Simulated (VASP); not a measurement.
# Mg2Zn3Te5 (R3m) in VASP: single point with PBE

Aim: the single point of Mg2Zn3Te5 with PBE.

Everything below comes from runs of VASP 6.6.1. Logs are shortened: lines on timing, memory, paths and dates and some standing lists are left out, and cuts for length are marked.

## 1. The cell of the first run

It takes space group R3m (No. 160, trigonal). Conventional cell: a = 4.453 Å, b = 4.453 Å, c = 54.911 Å, α = 90.00°, β = 90.00°, γ = 120.00°. Within 3.7 Å of Mg (site symmetry 3m) lie 4 Te at 2.77 to 2.82 Å. Within 3.7 Å of Mg (site symmetry 3m) lie 4 Te at 2.77 to 2.81 Å. Within 3.5 Å of Zn (site symmetry 3m) lie 4 Te at 2.67 to 2.71 Å. Within 3.5 Å of Zn (site symmetry 3m) lie 4 Te at 2.68 to 2.71 Å. Within 3.5 Å of Zn (site symmetry 3m) lie 4 Te at 2.68 to 2.71 Å. Within 3.6 Å of Te (site symmetry 3m) lie 3 Zn at 2.71 Å and 1 Mg at 2.82 Å. Within 3.7 Å of Te (site symmetry 3m) lie 4 Mg at 2.77 to 2.81 Å. Te (site symmetry 3m) has 1 Zn at 2.68 Å and 3 Mg at 2.77 Å within 3.5 Å.

## 2. Single point, PBE

File INCAR:

```
ALGO = Normal
EDIFF = 1E-6
ENCUT = 550
GGA = PE
GGA_COMPAT = False
ISIF = 2
ISMEAR = 0
KPAR = 8
LASPH = True
LCHARG = True
LREAL = False
LVHAR = True
LWAVE = False
NBANDS = 46
NELM = 120
PREC = Accurate
SIGMA = 0.02
```

File KPOINTS:

```
k-points
0
Gamma
  6 6 6
```

File POSCAR:

```
Mg2Zn3Te5
1.0
    2.2265781969      1.2855155213     18.3038002038
   -2.2265781969      1.2855155213     18.3038002038
    0.0000000000     -2.5710310427     18.3038002038
Mg Zn Te
2 3 5
Direct
    0.6020546042      0.6020546042      0.6020546042
    0.1984958643      0.1984958643      0.1984958643
    0.0024538794      0.0024538794      0.0024538794
    0.7975884922      0.7975884922      0.7975884922
    0.3999910419      0.3999910419      0.3999910419
    0.6534163028      0.6534163028      0.6534163028
    0.2497170283      0.2497170283      0.2497170283
    0.8463628752      0.8463628752      0.8463628752
    0.4487588595      0.4487588595      0.4487588595
    0.0511610522      0.0511610522      0.0511610522
```

Potentials or basis: VASP PAW PBE potentials, release 64 (Mg, Zn, Te).

The run is started by

```sh
$ cat potpaw_PBE.64/Mg/POTCAR potpaw_PBE.64/Zn/POTCAR potpaw_PBE.64/Te/POTCAR > POTCAR
$ mpirun -np 8 vasp_std > vasp.out
```

OUTCAR:

```text
EDIFF = 1E-6
   ENCUT = 550
   GGA = PE
   ISIF = 2
   ISMEAR = 0
   LASPH = True
   LREAL = False
   NELM = 120
   PREC = Accurate

 ion  position               nearest neighbor table
   1  0.602  0.602  0.602-   7 2.77   7 2.77   7 2.77   6 2.82
   2  0.198  0.198  0.198-   8 2.77   8 2.77   8 2.77   7 2.81
   3  0.002  0.002  0.002-  10 2.67   6 2.71   6 2.71   6 2.71
   4  0.798  0.798  0.798-   8 2.68   9 2.71   9 2.71   9 2.71
   5  0.400  0.400  0.400-   9 2.68  10 2.71  10 2.71  10 2.71
   6  0.653  0.653  0.653-   3 2.71   3 2.71   3 2.71   1 2.82
   7  0.250  0.250  0.250-   1 2.77   1 2.77   1 2.77   2 2.81
   8  0.846  0.846  0.846-   4 2.68   2 2.77   2 2.77   2 2.77
   9  0.449  0.449  0.449-   5 2.68   4 2.71   4 2.71   4 2.71
  10  0.051  0.051  0.051-   3 2.67   5 2.71   5 2.71   5 2.71

  LATTYP: Found a trigonal (rhomboedric) cell.
 ALAT       =    18.4834872933
 COS(alpha) =     0.9709772826

  Lattice vectors:

 A1 = (   2.2265781969,   1.2855155213,  18.3038002038)
 A2 = (  -2.2265781969,   1.2855155213,  18.3038002038)
 A3 = (   0.0000000000,  -2.5710310427,  18.3038002038)

Analysis of symmetry for initial positions (statically):
=====================================================================
 Subroutine PRICEL returns:
 Original cell was already a primitive cell.

 Routine SETGRP: Setting up the symmetry group for a
 trigonal (rhombohedral) supercell.

 Subroutine GETGRP returns: Found  6 space group operations
 (whereof  6 operations were pure point group operations)
 out of a pool of 12 trial point group operations.

The static configuration has the point symmetry C_3v.

Analysis of symmetry for dynamics (positions and initial velocities):
=====================================================================
 Subroutine PRICEL returns:
 Original cell was already a primitive cell.

 Routine SETGRP: Setting up the symmetry group for a
 trigonal (rhombohedral) supercell.

 Subroutine GETGRP returns: Found  6 space group operations
 (whereof  6 operations were pure point group operations)
 out of a pool of 12 trial point group operations.

The dynamic configuration has the point symmetry C_3v.

 Subroutine INISYM returns: Found  6 space group operations
 (whereof  6 operations are pure point group operations),
 and found     1 'primitive' translations

----------------------------------------------------------------------------------------

                                     Primitive cell

  volume of cell :     314.3459

  direct lattice vectors                    reciprocal lattice vectors
     2.226578197  1.285515521 18.303800204     0.224559820  0.129649673  0.018211154
    -2.226578197  1.285515521 18.303800204    -0.224559820  0.129649673  0.018211154
     0.000000000 -2.571031043 18.303800204     0.000000000 -0.259299346  0.018211154

  length of vectors
    18.483487293 18.483487293 18.483487293     0.259938063  0.259938063  0.259938063

  position of ions in fractional coordinates (direct lattice)
     0.602054604  0.602054604  0.602054604
     0.198495864  0.198495864  0.198495864
     0.002453879  0.002453879  0.002453879
     0.797588492  0.797588492  0.797588492
     0.399991042  0.399991042  0.399991042
     0.653416303  0.653416303  0.653416303
     0.249717028  0.249717028  0.249717028
     0.846362875  0.846362875  0.846362875
     0.448758860  0.448758860  0.448758860
     0.051161052  0.051161052  0.051161052

  ion indices of the primitive-cell ions
   primitive index   ion index
                 1           1
                 2           2
                 3           3
                 4           4
                 5           5
                 6           6
                 7           7
                 8           8
                 9           9
                10          10

----------------------------------------------------------------------------------------

 KPOINTS: k-points

Automatic generation of k-mesh.
 Grid dimensions read from file:
 generate k-points for:    6    6    6

 Generating k-lattice:

  Cartesian coordinates                     Fractional coordinates (reciprocal lattice)
     0.037426637  0.021608279  0.003035192     0.166666667  0.000000000  0.000000000
    -0.037426637  0.021608279  0.003035192     0.000000000  0.166666667  0.000000000
     0.000000000 -0.043216558  0.003035192     0.000000000  0.000000000  0.166666667

  Length of vectors
     0.043323011  0.043323011  0.043323011

  Shift w.r.t. Gamma in fractional coordinates (k-lattice)
     0.000000000  0.000000000  0.000000000

 Subroutine IBZKPT returns following result:
 ===========================================

 Found     32 irreducible k-points:

 Following reciprocal coordinates:
            Coordinates               Weight
  0.000000  0.000000  0.000000      1.000000
  0.166667 -0.000000 -0.000000      6.000000
  0.333333 -0.000000 -0.000000      6.000000
  0.500000 -0.000000  0.000000      3.000000
  0.166667  0.166667 -0.000000      6.000000
  0.333333  0.166667  0.000000     12.000000
[... 16 lines left out ...]
  0.500000  0.500000  0.166667      6.000000
 -0.333333  0.500000  0.166667     12.000000
 [... further k-points ...]
   k-points           NKPTS =     32   k-points in BZ     NKDIM =     32   number of bands    NBANDS=     46
   number of dos      NEDOS =    301   number of ions     NIONS =     10
   total plane-waves  NPLWV = ******
   dimension x,y,z NGX =   144 NGY =  144 NGZ =  144
   dimension x,y,z NGXF=   288 NGYF=  288 NGZF=  288
   ions per type =               2   3   5
   NGX,Y,Z   is equivalent  to a cutoff of  12.95, 12.95, 12.95 a.u.
   NGXF,Y,Z  is equivalent  to a cutoff of  25.90, 25.90, 25.90 a.u.
 SYSTEM =  unknown system
   PREC   = accura    normal or accurate (medium, high low for compatibility)
   ISTART =      0    job   : 0-new  1-cont  2-samecut
   ICHARG =      2    charge: 1-file 2-atom 10-const
   ISPIN  =      1    spin polarized calculation?
   LNONCOLLINEAR =      F non collinear calculations
   LSORBIT =      F    spin-orbit coupling
   LASPH  =      T    aspherical Exc in radial PAW
   ENCUT  =  550.0 eV  40.42 Ry    6.36 a.u.  35.34 35.34 35.34*2*pi/ulx,y,z
   NELM   =    120;   NELMIN=  2; NELMDL= -5     # of ELM steps
   EDIFF  = 0.1E-05   stopping-criterion for ELM
   LREAL  =      F    real-space projection
   EDIFFG = 0.1E-04   stopping-criterion for IOM
   NSW    =      0    number of steps for IOM
   IBRION =     -1    ionic relax: 0-MD 1-quasi-New 2-CG
   NFREE  =      0    steps in history (QN), initial steepest desc. (CG)
   ISIF   =      2    stress and relaxation
   ISYM   =      2    0-nonsym 1-usesym 2-fastsym
   POTIM  = 0.5000    time-step for ionic-motion
   TEBEG  =    0.0;   TEEND  =   0.0 temperature during run
   PSTRESS=    0.0 pullay stress
   NELECT =      70.0000    total number of electrons
   NUPDOWN=      -1.0000    fix difference up-down
   EMIN   =  10.00;   EMAX   =-10.00  energy-range for DOS
   EFERMI =   0.00;   METHOD = LEGACY
   ISMEAR =     0;   SIGMA  =   0.02  broadening in eV -4-tet -1-fermi 0-gaus
   EFERMI_NEDOS =   21; number of points for ismear=-14 and -15
   IALGO  =     38    algorithm
   IMIX   =      4    mixing-type and parameters
     AMIX     =   0.40;   BMIX     =  1.00
     AMIX_MAG =   1.60;   BMIX_MAG =  1.00
  volume/ion in A,a.u.               =      31.43       212.13
  Fermi-wavevector in a.u.,A,eV,Ry     =   0.992289  1.875155 13.396810  0.984638
  Thomas-Fermi vector in A             =   2.124091
   LORBIT       =      0    0 simple, 1 ext, 2 COOP (PROOUT), +10 PAW based schemes
   GGA     = PE    functional components
   LHFCALC =     F    Hartree Fock is set to
   AEXX    =    0.0000 exact exchange contribution
   IVDW    =     0    specifies the selected vdW correction
   LEPSILON=     F    determine dielectric tensor
   LRPA    =     F    only Hartree local field effects (RPA)
 non-spin polarized calculation
 Gauss-broadening in eV      SIGMA  =   0.02
  energy-cutoff  :      550.00
  volume of cell :      314.35
 maximum number of plane-waves:      9286
 NGX is ok and might be reduce to   144

 number of electron      70.0000000 magnetization

 Free energy of the ion-electron system (eV)
  ---------------------------------------------------
  ext. energy  EPLUGINS =         0.00000000
  ---------------------------------------------------
  free energy    TOTEN  =       -28.23530728 eV

  energy without entropy =      -28.23530728  energy(sigma->0) =      -28.23530728

 E-fermi :   2.5163     XC(G=0):  -8.3461

 val. band max:        2.4300606863   @ k =   0.0000   0.0000   0.0000
 cond. band min:       3.6937508801   @ k =   0.0000   0.0000   0.0000
 fundamental gap:      1.2636901938
 Fermi energy:         2.5163389171

 k-point     1 :       0.0000    0.0000    0.0000
  band No.  band energies     occupation
      1      -8.7146      2.00000
      2      -8.4503      2.00000
      3      -8.2265      2.00000
      4      -7.9917      2.00000
      5      -7.8230      2.00000
      6      -4.1180      2.00000
[... 38 lines left out ...]
     45       7.4572      0.00000
     46       7.5988      0.00000

 k-point     2 :       0.1667   -0.0000   -0.0000
  band No.  band energies     occupation
      1      -8.5768      2.00000
      2      -8.3288      2.00000
      3      -8.1128      2.00000
      4      -7.9027      2.00000
      5      -7.7340      2.00000
      6      -4.1058      2.00000
[... 38 lines left out ...]
     45       7.4946      0.00000
     46       7.5619      0.00000

 k-point     3 :       0.3333   -0.0000   -0.0000
  band No.  band energies     occupation
      1      -8.2479      2.00000
      2      -8.0575      2.00000
      3      -7.8734      2.00000
      4      -7.7125      2.00000
      5      -7.5514      2.00000
      6      -4.0815      2.00000
[... 38 lines left out ...]
     45       7.7150      0.00000
     46       8.0427      0.00000

 k-point     4 :       0.5000   -0.0000    0.0000
  band No.  band energies     occupation
      1      -8.0271      2.00000
      2      -7.9059      2.00000
      3      -7.7791      2.00000
      4      -7.5884      2.00000
      5      -7.4681      2.00000
      6      -4.0731      2.00000
[... 920 lines left out ...]
     45       7.5558      0.00000
     46       8.1874      0.00000

 k-point    23 :       0.5000    0.5000    0.1667
  band No.  band energies     occupation
      1      -8.2475      2.00000
      2      -8.0592      2.00000
      3      -7.8705      2.00000
      4      -7.7146      2.00000
      5      -7.5510      2.00000
      6      -4.0816      2.00000
[... 38 lines left out ...]
     45       7.8070      0.00000
     46       7.8637      0.00000

 k-point    24 :      -0.3333    0.5000    0.1667
  band No.  band energies     occupation
      1      -8.0368      2.00000
      2      -7.9074      2.00000
      3      -7.7781      2.00000
      4      -7.5916      2.00000
      5      -7.4662      2.00000
      6      -4.0666      2.00000
[... 38 lines left out ...]
     45       7.4739      0.00000
     46       7.7610      0.00000

 [... further k-points ...]
[... 5 lines left out ...]
  --------------------------------------------------------------------------------------
  -------------------------------------------------------------------------------------
  Total        0.0578724      0.0578724      0.0421738      0.0000000     -0.0000000      0.0000000
  in kB        0.2949674      0.2949674      0.2149540      0.0000000     -0.0000000      0.0000000
  external PRESSURE =       0.2682963 kB  Pullay stress =       0.0000000 kB

 VOLUME and BASIS-vectors are now :
 -----------------------------------------------------------------------------
  energy-cutoff  :      550.00
  volume of cell :      314.35
      direct lattice vectors                 reciprocal lattice vectors
     2.226578197  1.285515521 18.303800204     0.224559820  0.129649673  0.018211154
    -2.226578197  1.285515521 18.303800204    -0.224559820  0.129649673  0.018211154
     0.000000000 -2.571031043 18.303800204     0.000000000 -0.259299346  0.018211154

 POSITION                                       TOTAL-FORCE (eV/Angst)
 -----------------------------------------------------------------------------------
      0.00000     -0.00000     33.05966         0.000000     -0.000000      0.003115
      0.00000     -0.00000     10.89969         0.000000     -0.000000      0.002570
      0.00000     -0.00000      0.13475         0.000000      0.000000     -0.001752
      0.00000     -0.00000     43.79670         0.000000      0.000000     -0.002284
      0.00000     -0.00000     21.96407         0.000000      0.000000     -0.001352
      0.00000     -0.00000     35.88000         0.000000      0.000000     -0.009740
      0.00000     -0.00000     13.71231         0.000000      0.000000     -0.002166
      0.00000     -0.00000     46.47497         0.000000     -0.000000      0.008905
      0.00000     -0.00000     24.64198         0.000000      0.000000     -0.000157
      0.00000     -0.00000      2.80933         0.000000     -0.000000      0.002861
 -----------------------------------------------------------------------------------
    total drift:                               -0.000000      0.000000      0.000617

  FREE ENERGIE OF THE ION-ELECTRON SYSTEM (eV)
  ---------------------------------------------------
  free  energy   TOTEN  =       -28.2353072807 eV

  energy  without entropy=      -28.2353072807  energy(sigma->0) =      -28.23530728
```

Run time: 34 min. Hardware: 8 MPI ranks of Intel Xeon Platinum 8488C (Sapphire Rapids), shared host; peak memory 4.5 GiB.

Results:

```yaml
Free_energy: -28.2353 eV
Pressure: 0.0 GPa
Largest_force: 0.010 eV/Å
Band_gap_on_the_k_mesh: 1.26 eV
```

Forces in eV/Å, atoms in the order of the input:
```
Mg   0.000  0.000  0.003
Mg   0.000  0.000  0.003
Zn   0.000  0.000 -0.002
Zn   0.000  0.000 -0.002
Zn   0.000  0.000 -0.001
Te   0.000  0.000 -0.010
Te   0.000  0.000 -0.002
Te   0.000  0.000  0.009
Te   0.000  0.000  0.000
Te   0.000  0.000  0.003
```

Caveat: spin-orbit coupling is left out, which moves the levels of the heavy elements.
